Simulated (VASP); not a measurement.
# As in VASP: single point with revPBE+D3(BJ)

Aim: the single point of As with revPBE+D3(BJ).

Everything below comes from runs of VASP 6.6.1. Logs are shortened: lines on timing, memory, paths and dates and some standing lists are left out, and cuts for length are marked.

**1. The cell of the first run**

The cell holds a sheet with vacuum, 2 atoms: a = 3.565 Å, b = 3.565 Å, c = 26.600 Å, α = 90.00°, β = 90.00°, γ = 120.00°.

**2. Single point, revPBE+D3(BJ)**

INCAR reads:

```
SYSTEM = As
PREC = Accurate
ENCUT = 400
EDIFF = 1E-6
ISMEAR = 0
SIGMA = 0.03
LREAL = .False.
LASPH = .True.
NELM = 120
ALGO = Normal
ISIF = 2
LWAVE = .False.
LCHARG = .False.
LDIPOL = .True.
IDIPOL = 3
DIPOL = 0.5 0.5 0.289
GGA = RE
IVDW = 12
NBANDS = 12
GGA_COMPAT = .False.
NELMDL = -8
```

KPOINTS reads:

```
Automatic mesh
0
Gamma
  12 12 1
  0 0 0
```

POSCAR reads:

```
As
1.0
    3.5650563847      0.0000000000      0.0000000000
   -1.7825281924      3.0874293951      0.0000000000
    0.0000000000      0.0000000000     26.6000000028
As
2
Direct
    0.3333333333      0.6666666667      0.2630698106
    0.6666666667      0.3333333333      0.3158775578
```

Potentials or basis: VASP PAW PBE potentials, release 64 (As).

Run with:

```bash
cat potpaw_PBE.64/As/POTCAR > POTCAR
mpirun -np 1 vasp_std > vasp.out
```

OUTCAR:

```text
SYSTEM = As
   PREC = Accurate
   ENCUT = 400
   EDIFF = 1E-6
   ISMEAR = 0
   LREAL = .False.
   LASPH = .True.
   NELM = 120
   ISIF = 2
   GGA = RE
   IVDW = 12
   NELMDL = -8
 IVDW          = 12

 ion  position               nearest neighbor table
   1  0.333  0.667  0.263-   2 2.49   2 2.49   2 2.49
   2  0.667  0.333  0.316-   1 2.49   1 2.49   1 2.49

  LATTYP: Found a hexagonal cell.
 ALAT       =     3.5650563847
 C/A-ratio  =     7.4613125663

  Lattice vectors:

 A1 = (   3.5650563847,   0.0000000000,   0.0000000000)
 A2 = (  -1.7825281924,   3.0874293951,   0.0000000000)
 A3 = (   0.0000000000,   0.0000000000,  26.6000000028)

Analysis of symmetry for initial positions (statically):
=====================================================================
 Subroutine PRICEL returns:
 Original cell was already a primitive cell.

 Routine SETGRP: Setting up the symmetry group for a
 hexagonal supercell.

 Subroutine GETGRP returns: Found 12 space group operations
 (whereof  6 operations were pure point group operations)
 out of a pool of 24 trial point group operations.

The static configuration has the point symmetry C_3v.
 The point group associated with its full space group is D_3d.

Analysis of symmetry for dynamics (positions and initial velocities):
=====================================================================
 Subroutine PRICEL returns:
 Original cell was already a primitive cell.

 Routine SETGRP: Setting up the symmetry group for a
 hexagonal supercell.

 Subroutine GETGRP returns: Found 12 space group operations
 (whereof  6 operations were pure point group operations)
 out of a pool of 24 trial point group operations.

The dynamic configuration has the point symmetry C_3v.
 The point group associated with its full space group is D_3d.

 Subroutine INISYM returns: Found 12 space group operations
 (whereof  6 operations are pure point group operations),
 and found     1 'primitive' translations

----------------------------------------------------------------------------------------

                                     Primitive cell

  volume of cell :     292.7825

  direct lattice vectors                    reciprocal lattice vectors
     3.565056385  0.000000000  0.000000000     0.280500472  0.161947023  0.000000000
    -1.782528192  3.087429395  0.000000000     0.000000000  0.323894046  0.000000000
     0.000000000  0.000000000 26.600000003     0.000000000  0.000000000  0.037593985

  length of vectors
     3.565056385  3.565056385 26.600000003     0.323894046  0.323894046  0.037593985

[... 91 lines left out ...]
   IALGO  =     38    algorithm
   IMIX   =      4    mixing-type and parameters
     AMIX     =   0.40;   BMIX     =  1.00
     AMIX_MAG =   1.60;   BMIX_MAG =  1.00
  volume/ion in A,a.u.               =     146.39       987.90
  Fermi-wavevector in a.u.,A,eV,Ry     =   0.531161  1.003749  3.838644  0.282132
  Thomas-Fermi vector in A             =   1.554058
   LORBIT       =      0    0 simple, 1 ext, 2 COOP (PROOUT), +10 PAW based schemes
   GGA     = RE    functional components
   LHFCALC =     F    Hartree Fock is set to
   AEXX    =    0.0000 exact exchange contribution
   IVDW    =    12    specifies the selected vdW correction
   LEPSILON=     F    determine dielectric tensor
   LRPA    =     F    only Hartree local field effects (RPA)
 non-spin polarized calculation
 Gauss-broadening in eV      SIGMA  =   0.03
  energy-cutoff  :      400.00
  volume of cell :      292.78
 maximum number of plane-waves:      5356
 NGX is ok and might be reduce to    24

 dipolmoment           0.000000      0.000000     -0.000005 electrons x Angstroem

 number of electron      10.0000000 magnetization

 dipolmoment           0.000000      0.000000      0.000002 electrons x Angstroem

 Free energy of the ion-electron system (eV)
  ---------------------------------------------------
  ext. energy  EPLUGINS =         0.00000000
  ---------------------------------------------------
  free energy    TOTEN  =        -8.82558039 eV

  energy without entropy =       -8.82558039  energy(sigma->0) =       -8.82558039

 E-fermi :  -3.5237     XC(G=0):  -1.9971

 val. band max:       -3.7083321531   @ k =   0.0000   0.0000   0.0000
 cond. band min:      -2.1494166403   @ k =   0.3333   0.0000   0.0000
 fundamental gap:      1.5589155128
 Fermi energy:        -3.5236563003

 k-point     1 :       0.0000    0.0000    0.0000
  band No.  band energies     occupation
      1     -17.4118      2.00000
      2     -11.0281      2.00000
      3      -4.4523      2.00000
      4      -3.7083      2.00000
      5      -3.7083      2.00000
      6      -1.6022      0.00000
      7      -0.2030      0.00000
      8      -0.2030      0.00000
      9       0.9151      0.00000
     10       1.1311      0.00000
     11       1.5672      0.00000
     12       1.8681      0.00000
[... 256 lines left out ...]
 k-point    19 :       0.3333    0.3333    0.0000
  band No.  band energies     occupation
      1     -13.7484      2.00000
      2     -13.7484      2.00000
      3      -8.2479      2.00000
      4      -5.8449      2.00000
      5      -5.8449      2.00000
      6      -1.8452      0.00000
      7       0.8084      0.00000
      8       0.8084      0.00000
      9       4.3832      0.00000
     10       5.3078      0.00000
     11       5.3078      0.00000
     12       6.0430      0.00000

------------------------ aborting loop because EDIFF is reached ----------------------------------------

 vacuum level on the upper side and lower side of the slab       (xc-potential included)        -0.007        -0.007

 Edisp (eV)   -0.86650

 E8    (eV) :    -0.6226

  FORCE on cell =-STRESS in cart. coord.  units (eV):
  Direction    XX          YY          ZZ          XY          YZ          ZX
  --------------------------------------------------------------------------------------
  -------------------------------------------------------------------------------------
  Total       0.05981     0.05981     0.10434    -0.00000     0.00000     0.00000
  in kB       0.32727     0.32727     0.57098    -0.00000     0.00000     0.00000
  external pressure =        0.41 kB  Pullay stress =        0.00 kB

 VOLUME and BASIS-vectors are now :
 -----------------------------------------------------------------------------
  energy-cutoff  :      400.00
  volume of cell :      292.78
      direct lattice vectors                 reciprocal lattice vectors
     3.565056385  0.000000000  0.000000000     0.280500472  0.161947023  0.000000000
    -1.782528192  3.087429395  0.000000000     0.000000000  0.323894046  0.000000000
     0.000000000  0.000000000 26.600000003     0.000000000  0.000000000  0.037593985

 POSITION                                       TOTAL-FORCE (eV/Angst)
 -----------------------------------------------------------------------------------
     -0.00000      2.05829      6.99766        -0.000000      0.000000     -0.078822
      1.78253      1.02914      8.40234         0.000000     -0.000000      0.078822
 -----------------------------------------------------------------------------------
    total drift:                                0.000000     -0.000000      0.000010

  FREE ENERGIE OF THE ION-ELECTRON SYSTEM (eV)
  ---------------------------------------------------
  free  energy   TOTEN  =        -9.6920796196 eV

  energy  without entropy=       -9.6920796196  energy(sigma->0) =       -9.69207962

 vacuum level on the upper side and lower side of the slab         1.429         1.429
```

Run time: 55 s. Hardware: 1 thread of Intel Xeon 8481C, shared host; peak memory 0.31 GiB.

Results:

- Free energy: -9.6921 eV
- Largest force: 0.079 eV/Å
- Band gap on the k mesh: 1.56 eV (least direct gap 2.11 eV)
- Dispersion energy per atom: -0.433 eV

Forces in eV/Å, atoms in the order of the input:
```
As   0.000  0.000 -0.079
As   0.000  0.000  0.079
```

Caveat: the PAW data sets were made with another functional, which shifts forces and pressure a little.
